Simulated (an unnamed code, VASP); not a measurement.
# Two plane-wave programs on Sc2InAs3

File INCAR:

```
SYSTEM = Sc2InAs3
ALGO = Normal
EDIFF = 1E-6
EDIFFG = -0.04
ENCUT = 600
GGA = PE
IBRION = 2
ISIF = 3
ISMEAR = 0
LASPH = .TRUE.
LCHARG = .FALSE.
LREAL = .FALSE.
LWAVE = .FALSE.
NELM = 100
NSW = 90
PREC = Accurate
SIGMA = 0.1
```

File KPOINTS:

```
k-points
0
G
  3 3 4
  0 0 0
```

File POSCAR:

```
Sc2InAs3
1.0
    6.7778410224      0.0000000000      0.0000000000
   -3.3889205112      5.8697825082      0.0000000000
    0.0000000000      0.0000000000      6.7177371231
Sc In As
4 2 6
Direct
    0.3333333333      0.6666666667      0.0000000000
    0.6666666667      0.3333333333      0.5000000000
    0.6666666667      0.3333333333      0.0000000000
    0.3333333333      0.6666666667      0.5000000000
    0.0000000000      0.0000000000      0.0000000000
    0.0000000000      0.0000000000      0.5000000000
    0.3562930569      0.0000000000      0.2500000000
    0.3562930569      0.3562930569      0.7500000000
    0.0000000000      0.3562930569      0.2500000000
    0.6437069431      0.0000000000      0.7500000000
    0.6437069431      0.6437069431      0.2500000000
    0.0000000000      0.6437069431      0.7500000000
```

Input for the unnamed code:

```yaml
crystal:
  lattice:
    - [6.7778410224, 0.0, 0.0]
    - [-3.3889205112, 5.8697825082, 0.0]
    - [0.0, 0.0, 6.7177371231]
  atoms:
    - { symbol: Sc, position: [0.3333333333, 0.6666666667, 0.0] }
    - { symbol: Sc, position: [0.6666666667, 0.3333333333, 0.5] }
    - { symbol: Sc, position: [0.6666666667, 0.3333333333, 0.0] }
    - { symbol: Sc, position: [0.3333333333, 0.6666666667, 0.5] }
    - { symbol: In, position: [0.0, 0.0, 0.0] }
    - { symbol: In, position: [0.0, 0.0, 0.5] }
    - { symbol: As, position: [0.3562930569, 0.0, 0.25] }
    - { symbol: As, position: [0.3562930569, 0.3562930569, 0.75] }
    - { symbol: As, position: [0.0, 0.3562930569, 0.25] }
    - { symbol: As, position: [0.6437069431, 0.0, 0.75] }
    - { symbol: As, position: [0.6437069431, 0.6437069431, 0.25] }
    - { symbol: As, position: [0.0, 0.6437069431, 0.75] }
basis:
  ecutwfc: 420
kpoints:
  mp_grid: { grid: [3, 3, 4] }
hamiltonian:
  xc: pbe
scf:
  occupations: { method: gaussian, width: 0.1 }
  lower_state_search: "off"
output:
  forces: true
  stress: true
  eigenvalues: true
relax:
  adjacent_minimum: "off"
  f_tol: 0.04
  max_steps: 70
  cell: { stress_tol: 0.4 }
```

Change from the starting cell: species swapped into the LaSi2Ru3 type (P6_3/m, No. 176).

Alike in both runs: task relaxation of cell and atoms; functional PBE; k mesh 3 × 3 × 4; occupations gaussian, width 0.1 eV; no spin polarisation.

```csv
,VASP,unnamed code
version,VASP 6.6.1,unnamed code
potentials or method,"VASP PAW PBE potentials, release 64 (Sc_sv, In_d, As)","scalar-relativistic, plane waves, PAW"
plane-wave cutoff (eV),600,420
valence electrons in the cell,100,160
```

VASP gave:

```
gap on the k mesh at the Fermi level, each at its own relaxed structure (eV)  : none
relaxed volume (Å³/atom)                                                      : 22.32
relaxed length of the cell vector where the two differ most in proportion (Å) : 6.710
```

**Question.** Which values does the unnamed code return?

**Answer.** gap on the k mesh at the Fermi level, each at its own relaxed structure (eV): none; relaxed volume (Å³/atom): 22.21; relaxed length of the cell vector where the two differ most in proportion (Å): 6.657.

A gap of «none» marks a metal or a gap that the smearing closes. VASP's potentials hold 100 valence electrons a cell and the unnamed code's 160, so a difference there can come from the potentials and not from the codes.

Run times:

- unnamed code: 37 s of wall time on 1 thread of an Arm Neoverse V2, started by `dft run input.yaml --threads 1 --pin off --max-ram 2560MiB --backend cpu --events-out ev --progress --plain --runs-dir out`.

Each time is that of a single run on a shared host, so it is rough. The unnamed code's time covers its whole relaxation, of 3 steps. The unnamed code was a development build.
